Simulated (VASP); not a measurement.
# SrOs2 in VASP: further runs

The runs below take SrOs2 through single point, with PBE.

Everything below comes from runs of VASP 6.6.1. Logs are shortened: lines on timing, memory, paths and dates and some standing lists are left out, and cuts for length are marked.

## Step 1: The cell of the first run

Symmetry: P-3m1, No. 164, trigonal system. Conventional cell: a = 4.132 Å, b = 4.132 Å, c = 5.059 Å, α = 90.00°, β = 90.00°, γ = 120.00°. Within 4.5 Å of Sr (site symmetry -3m) lie 12 Os at 3.43 to 3.53 Å and 6 Sr at 4.13 Å. Os (site symmetry 3m) has 3 Os at 2.39 Å within 3.2 Å.

The cell was generated, and may not be a known phase.

## Step 2: Single point, PBE

The input, INCAR:

```
SYSTEM = SrOs2
ALGO = Normal
EDIFF = 1E-6
ENCUT = 520
GGA = PE
ISIF = 2
ISMEAR = 0
LASPH = .True.
LCHARG = .True.
LELF = .True.
LREAL = .False.
LVHAR = .True.
LWAVE = .False.
NBANDS = 20
NELM = 80
PREC = Accurate
SIGMA = 0.1
```

The input, KPOINTS:

```
k-points
0
Gamma
  6 6 4
  0 0 0
```

The input, POSCAR:

```
SrOs2
1.0
    4.1319660376      0.0000000000      0.0000000000
   -2.0659830188      3.5783875562      0.0000000000
    0.0000000000      0.0000000000      5.0588759166
Sr Os
1 2
Direct
    0.0000000000      0.0000000000      0.0000000000
    0.3333333333      0.6666666667      0.4863468482
    0.6666666667      0.3333333333      0.5136531518
```

Potentials or basis: VASP PAW PBE potentials, release 64 (Sr_sv, Os).

On the command line:

```console
> cat potpaw_PBE.64/Sr_sv/POTCAR potpaw_PBE.64/Os/POTCAR > POTCAR
> mpirun -np 1 vasp_std > vasp.out
```

OUTCAR:

```text
SYSTEM = SrOs2
   EDIFF = 1E-6
   ENCUT = 520
   GGA = PE
   ISIF = 2
   ISMEAR = 0
   LASPH = .True.
   LREAL = .False.
   NELM = 80
   PREC = Accurate

 ion  position               nearest neighbor table
   1  0.000  0.000  0.000-   2 3.43   3 3.43   3 3.43   2 3.43   3 3.43   2 3.43   3 3.53   2 3.53
                             3 3.53   2 3.53   3 3.53   2 3.53
   2  0.333  0.667  0.486-   3 2.39   3 2.39   3 2.39   1 3.43   1 3.43   1 3.43   1 3.53   1 3.53
                             1 3.53
   3  0.667  0.333  0.514-   2 2.39   2 2.39   2 2.39   1 3.43   1 3.43   1 3.43   1 3.53   1 3.53
                             1 3.53

  LATTYP: Found a hexagonal cell.
 ALAT       =     4.1319660376
 C/A-ratio  =     1.2243265967

  Lattice vectors:

 A1 = (   4.1319660376,   0.0000000000,   0.0000000000)
 A2 = (  -2.0659830188,   3.5783875562,   0.0000000000)
 A3 = (   0.0000000000,   0.0000000000,   5.0588759166)

Analysis of symmetry for initial positions (statically):
=====================================================================
 Subroutine PRICEL returns:
 Original cell was already a primitive cell.

 Routine SETGRP: Setting up the symmetry group for a
 hexagonal supercell.

 Subroutine GETGRP returns: Found 12 space group operations
 (whereof 12 operations were pure point group operations)
 out of a pool of 24 trial point group operations.

The static configuration has the point symmetry D_3d.

Analysis of symmetry for dynamics (positions and initial velocities):
=====================================================================
 Subroutine PRICEL returns:
 Original cell was already a primitive cell.

 Routine SETGRP: Setting up the symmetry group for a
 hexagonal supercell.

 Subroutine GETGRP returns: Found 12 space group operations
 (whereof 12 operations were pure point group operations)
 out of a pool of 24 trial point group operations.

The dynamic configuration has the point symmetry D_3d.

 Subroutine INISYM returns: Found 12 space group operations
 (whereof 12 operations are pure point group operations),
 and found     1 'primitive' translations

----------------------------------------------------------------------------------------
[... 87 lines left out ...]
   ICHARG =      2    charge: 1-file 2-atom 10-const
   ISPIN  =      1    spin polarized calculation?
   LNONCOLLINEAR =      F non collinear calculations
   LSORBIT =      F    spin-orbit coupling
   LASPH  =      T    aspherical Exc in radial PAW
   ENCUT  =  520.0 eV  38.22 Ry    6.18 a.u.   7.68  7.68  9.41*2*pi/ulx,y,z
   NELM   =     80;   NELMIN=  2; NELMDL= -5     # of ELM steps
   EDIFF  = 0.1E-05   stopping-criterion for ELM
   LREAL  =      F    real-space projection
   EDIFFG = 0.1E-04   stopping-criterion for IOM
   NSW    =      0    number of steps for IOM
   IBRION =     -1    ionic relax: 0-MD 1-quasi-New 2-CG
   NFREE  =      0    steps in history (QN), initial steepest desc. (CG)
   ISIF   =      2    stress and relaxation
   ISYM   =      2    0-nonsym 1-usesym 2-fastsym
   POTIM  = 0.5000    time-step for ionic-motion
   TEBEG  =    0.0;   TEEND  =   0.0 temperature during run
   PSTRESS=    0.0 pullay stress
   NELECT =      26.0000    total number of electrons
   NUPDOWN=      -1.0000    fix difference up-down
   EMIN   =  10.00;   EMAX   =-10.00  energy-range for DOS
   EFERMI =   0.00;   METHOD = LEGACY
   ISMEAR =     0;   SIGMA  =   0.10  broadening in eV -4-tet -1-fermi 0-gaus
   EFERMI_NEDOS =   21; number of points for ismear=-14 and -15
   IALGO  =     38    algorithm
   IMIX   =      4    mixing-type and parameters
     AMIX     =   0.40;   BMIX     =  1.00
     AMIX_MAG =   1.60;   BMIX_MAG =  1.00
  volume/ion in A,a.u.               =      24.93       168.26
  Fermi-wavevector in a.u.,A,eV,Ry     =   1.151065  2.175198 18.027052  1.324951
  Thomas-Fermi vector in A             =   2.287725
   LORBIT       =      0    0 simple, 1 ext, 2 COOP (PROOUT), +10 PAW based schemes
   GGA     = PE    functional components
   LHFCALC =     F    Hartree Fock is set to
   AEXX    =    0.0000 exact exchange contribution
   IVDW    =     0    specifies the selected vdW correction
   LEPSILON=     F    determine dielectric tensor
   LRPA    =     F    only Hartree local field effects (RPA)
 non-spin polarized calculation
 Gauss-broadening in eV      SIGMA  =   0.10
  energy-cutoff  :      520.00
  volume of cell :       74.80
 maximum number of plane-waves:      2046
 NGX is ok and might be reduce to    32
   NGX = 15   NGY = 15   NGZ = 19

 number of electron      25.9999998 magnetization

 Free energy of the ion-electron system (eV)
  ---------------------------------------------------
  ext. energy  EPLUGINS =         0.00000000
  ---------------------------------------------------
  free energy    TOTEN  =       -23.18642057 eV

  energy without entropy =      -23.17892984  energy(sigma->0) =      -23.18267520

 E-fermi :   3.6773     XC(G=0): -10.3536

 val. band max:        3.6752777674   @ k =   0.1667   0.1667   0.5000
 cond. band min:       3.7062304783   @ k =   0.0000   0.1667   0.2500
 fundamental gap:      0.0309527109
 Fermi energy:         3.6772742664

 k-point     1 :       0.0000    0.0000    0.0000
  band No.  band energies     occupation
      1     -30.9247      2.00000
      2     -12.9239      2.00000
      3     -12.8961      2.00000
      4     -12.8961      2.00000
      5      -3.1877      2.00000
      6       0.0776      2.00000
[... 541 lines left out ...]
     19       7.6986      0.00000
     20       9.5176      0.00000

------------------------ aborting loop because EDIFF is reached ----------------------------------------

  FORCE on cell =-STRESS in cart. coord.  units (eV):
  Direction    XX          YY          ZZ          XY          YZ          ZX
  --------------------------------------------------------------------------------------
  -------------------------------------------------------------------------------------
  Total       -0.2734498     -0.2734498     -0.0185680      0.0000000     -0.0000000     -0.0000000
  in kB       -5.8572001     -5.8572001     -0.3977211      0.0000000     -0.0000000     -0.0000000
  external PRESSURE =      -4.0373738 kB  Pullay stress =       0.0000000 kB

 VOLUME and BASIS-vectors are now :
 -----------------------------------------------------------------------------
  energy-cutoff  :      520.00
  volume of cell :       74.80
      direct lattice vectors                 reciprocal lattice vectors
     4.131966038  0.000000000  0.000000000     0.242015542  0.139727738  0.000000000
    -2.065983019  3.578387556  0.000000000     0.000000000  0.279455477  0.000000000
     0.000000000  0.000000000  5.058875917     0.000000000  0.000000000  0.197672372

 POSITION                                       TOTAL-FORCE (eV/Angst)
 -----------------------------------------------------------------------------------
      0.00000      0.00000      0.00000        -0.000000      0.000000      0.000000
     -0.00000      2.38559      2.46037        -0.000000      0.000000      0.018863
      2.06598      1.19280      2.59851         0.000000     -0.000000     -0.018863
 -----------------------------------------------------------------------------------
    total drift:                                0.000000     -0.000000      0.000000

  FREE ENERGIE OF THE ION-ELECTRON SYSTEM (eV)
  ---------------------------------------------------
  free  energy   TOTEN  =       -23.1864205708 eV

  energy  without entropy=      -23.1789298372  energy(sigma->0) =      -23.18267520
```

OSZICAR:

```text
N       E                     dE             d eps       ncg     rms          rms(c)
DAV:   1     0.147675753238E+03    0.14768E+03   -0.12198E+04   960   0.121E+03
DAV:   2    -0.113684427485E+02   -0.15904E+03   -0.14924E+03  1000   0.335E+02
DAV:   3    -0.239333122950E+02   -0.12565E+02   -0.12079E+02  1388   0.707E+01
DAV:   4    -0.244430349813E+02   -0.50972E+00   -0.50775E+00  1416   0.138E+01
DAV:   5    -0.244559578838E+02   -0.12923E-01   -0.12916E-01  1352   0.187E+00    0.273E+01
DAV:   6    -0.233600870109E+02    0.10959E+01   -0.45298E+00  1328   0.109E+01    0.883E+00
DAV:   7    -0.232231220477E+02    0.13696E+00   -0.30218E-01  1116   0.349E+00    0.460E+00
DAV:   8    -0.231858366877E+02    0.37285E-01   -0.66985E-02  1256   0.161E+00    0.756E-01
DAV:   9    -0.231861417250E+02   -0.30504E-03   -0.48913E-03  1404   0.433E-01    0.247E-01
DAV:  10    -0.231863820100E+02   -0.24028E-03   -0.45803E-04  1176   0.114E-01    0.759E-02
DAV:  11    -0.231864175101E+02   -0.35500E-04   -0.63159E-05  1304   0.552E-02    0.252E-02
DAV:  12    -0.231864204124E+02   -0.29023E-05   -0.85045E-06  1124   0.155E-02    0.706E-03
DAV:  13    -0.231864205708E+02   -0.15838E-06   -0.28931E-07   696   0.394E-03
   1 F= -.23186421E+02 E0= -.23182675E+02  d E =-.749073E-02
```

It took 32 s on 1 thread of Intel Xeon Platinum 8259CL at 2.50GHz (Skylake/Cascade Lake), shared host; peak memory 0.21 GiB.

What came out:

| Quantity | Value |
| --- | --- |
| Free energy | -23.1864 eV |
| Pressure | -0.4 GPa |
| Largest force | 0.019 eV/Å |
| Band gap on the k mesh | zero (bands 13 and 14 overlap by 0.90 eV) |

Forces in eV/Å, atoms in the order of the input:
```
Sr   0.000  0.000  0.000
Os   0.000  0.000  0.019
Os   0.000  0.000 -0.019
```

Levels at points of the mesh, in eV from the Fermi level:
```tsv
k point	band 10	band 11	band 12	band 13	band 14	band 15	band 16	band 17
(0.00, 0.00, 0.00)	-2.12	-1.93	-1.93	0.12	0.29	0.29	1.73	2.97
(0.50, 0.00, 0.00)	-2.36	-1.98	-1.64	-0.72	1.39	1.77	3.34	3.61
(0.00, 0.00, 0.50)	-2.12	-2.08	-2.08	-1.98	0.40	0.62	0.62	4.01
(0.50, 0.00, 0.50)	-1.92	-1.41	-0.99	-0.32	1.33	1.70	1.81	2.77
```

Caveat: spin-orbit coupling is left out, which moves the levels of the heavy elements.

## Step 3: Single point, PBE

The input, INCAR:

```
PREC = Accurate ; ENCUT = 520
EDIFF = 1E-6 ; ISMEAR = 0
SIGMA = 0.2 ; LREAL = False
LASPH = True ; NELM = 60
ALGO = Fast ; ISIF = 2
LWAVE = False ; LCHARG = True
GGA = PE ; LELF = True
LVHAR = True ; NBANDS = 35
```

The input, KPOINTS:

```
regular mesh
0
Gamma
  6 6 2
```

The input, POSCAR:

```
SrOs2
1.0
    4.1338521024      0.0002923209      0.0014476667
   -2.0666859755      3.5821923589     -0.0019763672
    0.0036160174     -0.0036573722     10.1055720423
Sr Os
2 4
Direct
    0.9999305941      1.0000690326      0.4999608593
   -0.0003396591     -0.0003107180      1.0000580680
    0.3333623782      0.6667038718      0.2431308340
    0.3336422117      0.6669382741      0.7427032525
    0.6667085527      0.3331475028      0.2571696867
    0.6666959224      0.3334520367      0.7569772995
```

Potentials or basis: VASP PAW PBE potentials, release 64 (Sr_sv, Os).

On the command line:

```console
> cat potpaw_PBE.64/Sr_sv/POTCAR potpaw_PBE.64/Os/POTCAR > POTCAR
> mpirun -np 1 vasp_std > vasp.out
```

Wall time 5.6 min (1 thread of Intel Xeon Platinum 8259CL at 2.50GHz (Skylake/Cascade Lake), shared host); peak memory 0.37 GiB.

Results (log left out):

```yaml
Free_energy: -46.3928 eV
Pressure: -0.6 GPa
Largest_force: 0.052 eV/Å
Band_gap_on_the_k_mesh: zero (bands 26 and 27 overlap by 0.89 eV)
```

Forces in eV/Å, atoms in the order of the input:
```
Sr   0.002  0.000  0.002
Sr   0.002  0.003 -0.003
Os   0.011 -0.010  0.029
Os  -0.021 -0.005  0.048
Os  -0.013  0.010 -0.041
Os   0.019  0.002 -0.034
```

Stress tensor (GPa, compression positive):
```
-0.82 -0.01 -0.02
-0.01 -0.84  0.02
-0.02  0.02 -0.04
```

Levels at points of the mesh, in eV from the Fermi level:
```
           k point  band 22  band 23  band 24  band 25  band 26  band 27  band 28  band 29  band 30  band 31
(0.00, 0.00, 0.00)    -2.07    -1.96    -1.91    -1.90     0.13     0.31     0.31     0.41     0.64     0.64
(0.50, 0.00, 0.00)    -1.64    -1.41    -0.97    -0.69    -0.30     1.33     1.40     1.72     1.77     1.81
(0.00, 0.50, 0.00)    -1.64    -1.41    -0.98    -0.69    -0.30     1.33     1.39     1.72     1.78     1.82
(0.50, 0.50, 0.00)    -1.64    -1.40    -0.97    -0.69    -0.30     1.33     1.40     1.72     1.77     1.81
(0.00, 0.00, 0.50)    -2.00    -2.00    -1.99    -0.14    -0.14     0.30     0.30     0.47     0.48     0.48
(0.50, 0.00, 0.50)    -1.61    -1.51    -1.50    -0.54    -0.53     1.36     1.36     1.79     1.79     2.91
(0.00, 0.50, 0.50)    -1.61    -1.51    -1.50    -0.54    -0.53     1.36     1.36     1.80     1.80     2.91
(0.50, 0.50, 0.50)    -1.60    -1.51    -1.50    -0.53    -0.53     1.36     1.37     1.79     1.79     2.91
```

Caveat: spin-orbit coupling is left out, which moves the levels of the heavy elements.

## Step 4: Single point, PBE

This run uses another cell than the first one, of 24.79 Å³/atom.

The input, INCAR:

```
PREC = Accurate ; ENCUT = 520
EDIFF = 1E-6 ; ISMEAR = 0
SIGMA = 0.1 ; LREAL = False
LASPH = True ; NELM = 100
ALGO = Fast ; ISIF = 2
LWAVE = False ; LCHARG = False
GGA = PE ; NBANDS = 20
```

The input, KPOINTS:

```
regular mesh
0
Gamma
  12 12 10
```

The input, POSCAR:

```
SrOs2
1.0
    4.1211448726      0.0000000000      0.0000000000
   -2.0605724363      3.5690161524      0.0000000000
    0.0000000000      0.0000000000      5.0553205064
Sr Os
1 2
Direct
    0.0000000000      0.0000000000      0.0000000000
    0.3333333333      0.6666666667      0.4756713490
    0.6666666667      0.3333333333      0.5243286510
```

On the command line:

```console
> cat potpaw_PBE.64/Sr_sv/POTCAR potpaw_PBE.64/Os/POTCAR > POTCAR
> mpirun -np 1 vasp_std > vasp.out
```

It took 4.6 min on 1 thread of Intel Xeon Platinum 8259CL at 2.50GHz (Skylake/Cascade Lake), shared host; peak memory 0.38 GiB.

The run converged. Its results:

```yaml
Free_energy: -23.1705 eV
Pressure: -0.5 GPa
Largest_force: 0.034 eV/Å
Band_gap_on_the_k_mesh: zero (bands 13 and 14 overlap by 1.20 eV)
```

Forces on the atoms (eV/Å):
```
Sr   0.000  0.000  0.000
Os   0.000  0.000  0.034
Os   0.000  0.000 -0.034
```

Stress tensor (GPa, compression positive):
```
-0.78  0.00  0.00
 0.00 -0.78  0.00
 0.00  0.00 -0.05
```

Levels at points of the mesh, in eV from the Fermi level:
```
           k point  band 10  band 11  band 12  band 13  band 14  band 15  band 16  band 17
(0.00, 0.00, 0.00)    -2.24    -1.60    -1.60    -0.04     0.47     0.47     1.85     3.06
(0.50, 0.00, 0.00)    -2.32    -1.95    -1.66    -0.38     1.28     1.78     3.37     3.56
(0.00, 0.00, 0.50)    -2.19    -1.95    -1.82    -1.82     0.23     0.81     0.81     4.15
(0.50, 0.00, 0.50)    -1.71    -1.71    -0.94    -0.02     1.22     1.80     1.85     2.84
```

Caveat: spin-orbit coupling is left out, which moves the levels of the heavy elements.

## Step 5: Single point, PBE

This run uses another cell than the first one, of 24.78 Å³/atom.

The input, INCAR:

```
PREC = Accurate
ENCUT = 520
EDIFF = 1E-6
ISMEAR = 0
SIGMA = 0.1
LREAL = False
LASPH = True
NELM = 100
ALGO = Fast
ISIF = 2
LWAVE = False
LCHARG = False
GGA = PE
NBANDS = 20
```

KPOINTS is that of step 4.

The input, POSCAR:

```
SrOs2
1.0
    4.1198785803      0.0000000000      0.0000000000
   -2.0599392901      3.5679195110      0.0000000000
    0.0000000000      0.0000000000      5.0568862205
Sr Os
1 2
Direct
    0.0000000000      0.0000000000      0.0000000000
    0.3333333333      0.6666666667      0.4754001386
    0.6666666667      0.3333333333      0.5245998614
```

On the command line:

```console
> cat potpaw_PBE.64/Sr_sv/POTCAR potpaw_PBE.64/Os/POTCAR > POTCAR
> mpirun -np 1 vasp_std > vasp.out
```

Wall time 4.6 min (1 thread of Intel Xeon Platinum 8259CL at 2.50GHz (Skylake/Cascade Lake), shared host); peak memory 0.38 GiB.

Results (log left out):

| Quantity | Value |
| --- | --- |
| Free energy | -23.1706 eV |
| Pressure | -0.5 GPa |
| Largest force | 0.033 eV/Å |
| Band gap on the k mesh | zero (bands 13 and 14 overlap by 1.20 eV) |

Forces on the atoms (eV/Å):
```
Sr   0.000  0.000  0.000
Os   0.000  0.000  0.033
Os   0.000  0.000 -0.033
```

Stress tensor (GPa, compression positive):
```
-0.72  0.00  0.00
 0.00 -0.72  0.00
 0.00  0.00 -0.06
```

Levels at points of the mesh, in eV from the Fermi level:
| k point | band 11 | band 12 | band 13 | band 14 | band 15 | band 16 |
| --- | --- | --- | --- | --- | --- | --- |
| (0.00, 0.00, 0.00) | -1.59 | -1.59 | -0.04 | 0.47 | 0.47 | 1.85 |
| (0.50, 0.00, 0.00) | -1.96 | -1.66 | -0.37 | 1.28 | 1.78 | 3.37 |
| (0.00, 0.00, 0.50) | -1.96 | -1.82 | -1.82 | 0.23 | 0.82 | 0.82 |
| (0.50, 0.00, 0.50) | -1.71 | -0.94 | -0.01 | 1.22 | 1.80 | 1.85 |

Caveat: spin-orbit coupling is left out, which moves the levels of the heavy elements.

## Step 6: Summary

```csv
cell,k mesh,smearing,gap on the mesh (eV),pressure (GPa),largest force (eV/Å)
"a = 4.132, b = 4.132, c = 5.059 Å, angles 90.0, 90.0, 120.0°, 3 atoms, atomic positions A",6 × 6 × 4,gaussian 0.1 eV,none,-0.4,0.02
"a = 4.134, b = 4.136, c = 10.106 Å, angles 90.1, 90.0, 120.0°, 6 atoms, atomic positions B",6 × 6 × 2,gaussian 0.2 eV,none,-0.6,0.05
"a = 4.121, b = 4.121, c = 5.055 Å, angles 90.0, 90.0, 120.0°, 3 atoms, atomic positions C",12 × 12 × 10,gaussian 0.1 eV,none,-0.5,0.03
"a = 4.120, b = 4.120, c = 5.057 Å, angles 90.0, 90.0, 120.0°, 3 atoms, atomic positions D",12 × 12 × 10,gaussian 0.1 eV,none,-0.5,0.03
```

Alike in all rows: task single point; level PBE; potentials or basis VASP PAW PBE potentials, release 64 (Sr_sv, Os); no spin polarisation; cutoff (eV) 520.

Caveats: spin-orbit coupling is left out, which moves the levels of the heavy elements.

Absolute energies hang on the potentials; compare differences alone.

The gap in the log of VASP goes by the Fermi energy; the results here count the filled bands.